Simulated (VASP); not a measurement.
# Al (P6_3/mmc) in VASP: notebook

Al is run at these levels: PBEsol; tasks: single point.

Program: VASP 6.6.1. These are calculated values, not measurements. Logs are shortened: lines on timing, memory, paths and dates and some standing lists are left out, and cuts for length are marked.

### 1 The cell of the first run

Symmetry: P6_3/mmc, No. 194, hexagonal system. Conventional cell: a = 3.049 Å, b = 3.049 Å, c = 4.267 Å, α = 90.00°, β = 90.00°, γ = 120.00°. Within 3.6 Å of Al (site symmetry -6m2) lie 12 Al at 2.77 to 3.05 Å.

This isn't the form of Al at room conditions, which is fcc.

### 2 Single point, PBEsol

Input file INCAR:

```
SYSTEM = Al
ALGO = Fast
EDIFF = 1E-6
ENCUT = 520
GGA = PS
ISIF = 2
ISMEAR = 0
LASPH = .True.
LCHARG = .False.
LREAL = .False.
LWAVE = .False.
NBANDS = 10
NELM = 80
PREC = Accurate
SIGMA = 0.15
```

Input file KPOINTS:

```
k-points
0
Gamma
  18 18 10
  0 0 0
```

Input file POSCAR:

```
Al
1.0
    3.0492000000      0.0000000000      0.0000000000
   -1.5246000000      2.6406846612      0.0000000000
    0.0000000000      0.0000000000      4.2672000000
Al
2
Direct
    0.6666666667      0.3333333333      0.7500000000
    0.3333333333      0.6666666667      0.2500000000
```

Potentials or basis: VASP PAW PBE potentials, release 64 (Al).

The run is started by

```bash
> cat potpaw_PBE.64/Al/POTCAR > POTCAR
> mpirun -np 1 vasp_std > vasp.out
```

OUTCAR:

```text
SYSTEM = Al
   EDIFF = 1E-6
   ENCUT = 520
   GGA = PS
   ISIF = 2
   ISMEAR = 0
   LASPH = .True.
   LREAL = .False.
   NELM = 80
   PREC = Accurate

 ion  position               nearest neighbor table
   1  0.667  0.333  0.750-   2 2.77   2 2.77   2 2.77   2 2.77   2 2.77   2 2.77
   2  0.333  0.667  0.250-   1 2.77   1 2.77   1 2.77   1 2.77   1 2.77   1 2.77

  LATTYP: Found a hexagonal cell.
 ALAT       =     3.0492000000
 C/A-ratio  =     1.3994490358

  Lattice vectors:

 A1 = (   3.0492000000,   0.0000000000,   0.0000000000)
 A2 = (  -1.5246000000,   2.6406846612,   0.0000000000)
 A3 = (   0.0000000000,   0.0000000000,   4.2672000000)

Analysis of symmetry for initial positions (statically):
=====================================================================
 Subroutine PRICEL returns:
 Original cell was already a primitive cell.

 Routine SETGRP: Setting up the symmetry group for a
 hexagonal supercell.

 Subroutine GETGRP returns: Found 24 space group operations
 (whereof 12 operations were pure point group operations)
 out of a pool of 24 trial point group operations.

The static configuration has the point symmetry D_3d.
 The point group associated with its full space group is D_6h.

Analysis of symmetry for dynamics (positions and initial velocities):
=====================================================================
 Subroutine PRICEL returns:
 Original cell was already a primitive cell.

 Routine SETGRP: Setting up the symmetry group for a
 hexagonal supercell.

 Subroutine GETGRP returns: Found 24 space group operations
 (whereof 12 operations were pure point group operations)
 out of a pool of 24 trial point group operations.

The dynamic configuration has the point symmetry D_3d.
 The point group associated with its full space group is D_6h.

 Subroutine INISYM returns: Found 24 space group operations
 (whereof 12 operations are pure point group operations),
 and found     1 'primitive' translations

----------------------------------------------------------------------------------------

                                     Primitive cell

  volume of cell :      34.3594

  direct lattice vectors                    reciprocal lattice vectors
     3.049200000  0.000000000  0.000000000     0.327954873  0.189344834  0.000000000
    -1.524600000  2.640684661  0.000000000     0.000000000  0.378689669  0.000000000
     0.000000000  0.000000000  4.267200000     0.000000000  0.000000000  0.234345707

  length of vectors
     3.049200000  3.049200000  4.267200000     0.378689669  0.378689669  0.234345707

  position of ions in fractional coordinates (direct lattice)
     0.666666667  0.333333333  0.750000000
     0.333333333  0.666666667  0.250000000

  ion indices of the primitive-cell ions
   primitive index   ion index
                 1           1
                 2           2

----------------------------------------------------------------------------------------

 KPOINTS: k-points

Automatic generation of k-mesh.
 Grid dimensions read from file:
 generate k-points for:   18   18   10

 Generating k-lattice:

  Cartesian coordinates                     Fractional coordinates (reciprocal lattice)
     0.018219715  0.010519157  0.000000000     0.055555556  0.000000000  0.000000000
     0.000000000  0.021038315  0.000000000     0.000000000  0.055555556  0.000000000
     0.000000000  0.000000000  0.023434571     0.000000000  0.000000000  0.100000000

  Length of vectors
     0.021038315  0.021038315  0.023434571

  Shift w.r.t. Gamma in fractional coordinates (k-lattice)
     0.000000000  0.000000000  0.000000000

 Subroutine IBZKPT returns following result:
 ===========================================

 Found    222 irreducible k-points:

 Following reciprocal coordinates:
            Coordinates               Weight
  0.000000  0.000000  0.000000      1.000000
  0.055556 -0.000000  0.000000      6.000000
  0.111111 -0.000000  0.000000      6.000000
  0.166667 -0.000000  0.000000      6.000000
  0.222222 -0.000000  0.000000      6.000000
  0.277778  0.000000  0.000000      6.000000
[... 16 lines left out ...]
  0.333333  0.111111  0.000000     12.000000
  0.388889  0.111111  0.000000     12.000000
 [... further k-points ...]
   k-points           NKPTS =    222   k-points in BZ     NKDIM =    222   number of bands    NBANDS=     10
   number of dos      NEDOS =    301   number of ions     NIONS =      2
   total plane-waves  NPLWV =  18432
   dimension x,y,z NGX =    24 NGY =   24 NGZ =   32
   dimension x,y,z NGXF=    48 NGYF=   48 NGZF=   64
   ions per type =               2
   NGX,Y,Z   is equivalent  to a cutoff of  13.09, 13.09, 12.47 a.u.
   NGXF,Y,Z  is equivalent  to a cutoff of  26.17, 26.17, 24.93 a.u.
 SYSTEM =  Al
   PREC   = accura    normal or accurate (medium, high low for compatibility)
   ISTART =      0    job   : 0-new  1-cont  2-samecut
   ICHARG =      2    charge: 1-file 2-atom 10-const
   ISPIN  =      1    spin polarized calculation?
   LNONCOLLINEAR =      F non collinear calculations
   LSORBIT =      F    spin-orbit coupling
   LASPH  =      T    aspherical Exc in radial PAW
   ENCUT  =  520.0 eV  38.22 Ry    6.18 a.u.   5.67  5.67  7.93*2*pi/ulx,y,z
   NELM   =     80;   NELMIN=  2; NELMDL= -5     # of ELM steps
   EDIFF  = 0.1E-05   stopping-criterion for ELM
   LREAL  =      F    real-space projection
   EDIFFG = 0.1E-04   stopping-criterion for IOM
   NSW    =      0    number of steps for IOM
   IBRION =     -1    ionic relax: 0-MD 1-quasi-New 2-CG
   NFREE  =      0    steps in history (QN), initial steepest desc. (CG)
   ISIF   =      2    stress and relaxation
   ISYM   =      2    0-nonsym 1-usesym 2-fastsym
   POTIM  = 0.5000    time-step for ionic-motion
   TEBEG  =    0.0;   TEEND  =   0.0 temperature during run
   PSTRESS=    0.0 pullay stress
   NELECT =       6.0000    total number of electrons
   NUPDOWN=      -1.0000    fix difference up-down
   EMIN   =  10.00;   EMAX   =-10.00  energy-range for DOS
   EFERMI =   0.00;   METHOD = LEGACY
   ISMEAR =     0;   SIGMA  =   0.15  broadening in eV -4-tet -1-fermi 0-gaus
   EFERMI_NEDOS =   21; number of points for ismear=-14 and -15
   IALGO  =     68    algorithm
   IMIX   =      4    mixing-type and parameters
     AMIX     =   0.40;   BMIX     =  1.00
     AMIX_MAG =   1.60;   BMIX_MAG =  1.00
  volume/ion in A,a.u.               =      17.18       115.93
  Fermi-wavevector in a.u.,A,eV,Ry     =   0.915047  1.729188 11.392309  0.837311
  Thomas-Fermi vector in A             =   2.039744
   LORBIT       =      0    0 simple, 1 ext, 2 COOP (PROOUT), +10 PAW based schemes
   GGA     = PS    functional components
   LHFCALC =     F    Hartree Fock is set to
   AEXX    =    0.0000 exact exchange contribution
   IVDW    =     0    specifies the selected vdW correction
   LEPSILON=     F    determine dielectric tensor
   LRPA    =     F    only Hartree local field effects (RPA)
 non-spin polarized calculation
 RMM-DIIS sequential band-by-band and
 Gauss-broadening in eV      SIGMA  =   0.15
  energy-cutoff  :      520.00
  volume of cell :       34.36
 maximum number of plane-waves:       946
 NGX is ok and might be reduce to    24
   NGX = 11   NGY = 11   NGZ = 15

 number of electron       6.0000000 magnetization

 Free energy of the ion-electron system (eV)
  ---------------------------------------------------
  ext. energy  EPLUGINS =         0.00000000
  ---------------------------------------------------
  free energy    TOTEN  =        -7.99985456 eV

  energy without entropy =       -7.98919931  energy(sigma->0) =       -7.99452693

 E-fermi :   7.4946     XC(G=0): -10.1015

 val. band max:        7.4751948866   @ k =   0.2222   0.2222   0.3000
 cond. band min:       7.5271016337   @ k =   0.2778   0.2778   0.4000
 fundamental gap:      0.0519067471
 Fermi energy:         7.4946496278

 k-point     1 :       0.0000    0.0000    0.0000
  band No.  band energies     occupation
      1      -3.3375      2.00000
      2       4.0716      2.00000
      3       5.1448      2.00000
      4      15.3691      0.00000
      5      15.3691      0.00000
      6      16.4015      0.00000
      7      16.4015      0.00000
      8      19.0159      0.00000
      9      19.4020      0.00000
     10      21.6070      0.00000

 k-point     2 :       0.0556   -0.0000    0.0000
  band No.  band energies     occupation
      1      -3.2722      2.00000
      2       4.1313      2.00000
      3       5.2081      2.00000
      4      14.3022      0.00000
      5      14.7846      0.00000
      6      16.3131      0.00000
      7      17.1007      0.00000
      8      19.5563      0.00000
      9      20.1298      0.00000
     10      20.6602      0.00000

 k-point     3 :       0.1111   -0.0000    0.0000
  band No.  band energies     occupation
      1      -3.0764      2.00000
      2       4.3103      2.00000
      3       5.3969      2.00000
      4      12.5728      0.00000
      5      13.9793      0.00000
      6      15.7141      0.00000
      7      18.2471      0.00000
      8      19.0752      0.00000
      9      20.0566      0.00000
     10      20.7134      0.00000

 k-point     4 :       0.1667   -0.0000    0.0000
  band No.  band energies     occupation
      1      -2.7507      2.00000
      2       4.6085      2.00000
      3       5.7069      2.00000
      4      10.8029      0.00000
      5      13.2525      0.00000
      6      15.0015      0.00000
      7      17.4122      0.00000
      8      18.6828      0.00000
      9      19.5102      0.00000
     10      20.0154      0.00000
[... 222 lines left out ...]
 k-point    22 :       0.2778    0.1111    0.0000
  band No.  band energies     occupation
      1      -0.8134      2.00000
      2       5.9004      2.00000
      3       6.3885      2.00000
      4       7.7345      0.02372
      5       9.4248      0.00000
      6      12.8885      0.00000
      7      14.2544      0.00000
      8      16.2385      0.00000
      9      16.4422      0.00000
     10      17.3910      0.00000

 k-point    23 :       0.3333    0.1111    0.0000
  band No.  band energies     occupation
      1       0.0155      2.00000
      2       4.5553      2.00000
      3       7.1471      1.99895
      4       8.3275      0.00000
      5       9.2530      0.00000
      6      11.5693      0.00000
      7      12.9643      0.00000
      8      15.9277      0.00000
      9      16.1087      0.00000
     10      17.1204      0.00000

 k-point    24 :       0.3889    0.1111    0.0000
  band No.  band energies     occupation
      1       0.9574      2.00000
      2       3.2765      2.00000
      3       7.9850      0.00000
      4       8.6179      0.00000
      5       9.6511      0.00000
      6      10.3895      0.00000
      7      11.7731      0.00000
      8      15.7435      0.00000
      9      15.9117      0.00000
     10      16.9571      0.00000

 [... further k-points ...]

------------------------ aborting loop because EDIFF is reached ----------------------------------------

  FORCE on cell =-STRESS in cart. coord.  units (eV):
  Direction    XX          YY          ZZ          XY          YZ          ZX
  --------------------------------------------------------------------------------------
  -------------------------------------------------------------------------------------
  Total       -0.9973383     -0.9973383      0.9383025      0.0000000      0.0000000      0.0000000
  in kB      -46.5058524    -46.5058524     43.7530187      0.0000000      0.0000000      0.0000000
  external PRESSURE =     -16.4195620 kB  Pullay stress =       0.0000000 kB

 VOLUME and BASIS-vectors are now :
 -----------------------------------------------------------------------------
  energy-cutoff  :      520.00
  volume of cell :       34.36
      direct lattice vectors                 reciprocal lattice vectors
     3.049200000  0.000000000  0.000000000     0.327954873  0.189344834  0.000000000
    -1.524600000  2.640684661  0.000000000     0.000000000  0.378689669  0.000000000
     0.000000000  0.000000000  4.267200000     0.000000000  0.000000000  0.234345707

 POSITION                                       TOTAL-FORCE (eV/Angst)
 -----------------------------------------------------------------------------------
      1.52460      0.88023      3.20040         0.000000     -0.000000      0.000000
     -0.00000      1.76046      1.06680        -0.000000      0.000000      0.000000
 -----------------------------------------------------------------------------------
    total drift:                                0.000000     -0.000000     -0.000000

  FREE ENERGIE OF THE ION-ELECTRON SYSTEM (eV)
  ---------------------------------------------------
  free  energy   TOTEN  =        -7.9998545566 eV

  energy  without entropy=       -7.9891993104  energy(sigma->0) =       -7.99452693
```

Wall time 65 s (1 thread of Intel Xeon 8259CL, shared host); peak memory 0.19 GiB.

Results:

| Property | Result |
| --- | --- |
| Free energy | -7.9999 eV |
| Pressure | -1.6 GPa |
| Band gap on the k mesh | zero (bands 3 and 4 overlap by 9.81 eV) |

Levels at points of the mesh, in eV from the Fermi level:
| k point | band 1 | band 2 | band 3 | band 4 | band 5 | band 6 |
| --- | --- | --- | --- | --- | --- | --- |
| (0.00, 0.00, 0.00) | -10.83 | -3.42 | -2.35 | 7.87 | 7.87 | 8.91 |
| (0.50, 0.00, 0.00) | -5.88 | -5.37 | 0.92 | 2.02 | 2.63 | 2.78 |
| (0.00, 0.00, 0.50) | -8.82 | -8.82 | 6.45 | 6.45 | 9.55 | 9.55 |
| (0.50, 0.00, 0.50) | -4.01 | -4.01 | -3.31 | -3.31 | 5.48 | 5.48 |

Caveat: the stress differs along the axes, from -5 to 4 GPa; the PAW data sets were made with another functional, which shifts forces and pressure a little.

(Continued in part 2 of 3.)

The gap in the log of VASP goes by the Fermi energy; the results here count the filled bands.